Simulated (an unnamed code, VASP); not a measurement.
# LaTaTl3: VASP beside the unnamed code

```
La Ta Tl
1.0
     3.00408    1.73441    5.74202
    -3.00408    1.73441    5.74202
     0.00000   -3.46881    5.74202
La Ta Tl
1 1 3
Direct
  0.00000 0.00000 0.00000
  0.50000 0.50000 0.50000
  0.00000 0.00000 0.50000
  0.50000 0.00000 0.00000
  0.00000 0.50000 0.00000
```

Alike in both runs: functional PBE; k mesh 6 × 6 × 6; occupations gaussian, width 0.1 eV; no spin polarisation.

The unnamed code relaxed the structure, and its values are those at the end. VASP's run is a single point on that final structure, the one shown.

|  | VASP | unnamed code |
| --- | --- | --- |
| version | VASP 6.6.1 | unnamed code |
| potentials or method | VASP PAW PBE potentials, release 64 (La, Ta_pv, Tl_d) | scalar-relativistic, plane waves, PAW |
| plane-wave cutoff (eV) | 500 | 420 |
| valence electrons in the cell | 61 | 63 |

|  | VASP | unnamed code | unnamed code less VASP |
| --- | --- | --- | --- |
| gap on the k mesh at the Fermi level (eV) | none | none | - |
| pressure (GPa) | -0.1 | 0.0 | +0.06 |

A gap of «none» marks a metal or a gap that the smearing closes. VASP's potentials hold 61 valence electrons a cell and the unnamed code's 63, so a difference there can come from the potentials and not from the codes.

Spin-orbit coupling is off throughout.

Time and hardware:

- unnamed code: 60 s of wall time on 1 thread of an Arm Neoverse V2, started by `dft run input.yaml --threads 1 --pin off --max-ram 2560MiB --backend cpu --events-out ev --progress --plain --runs-dir out`.

Each run was timed once on a host shared with other jobs, which can slow it. The unnamed code's time covers its whole relaxation, of 5 steps. The unnamed code was a development build.
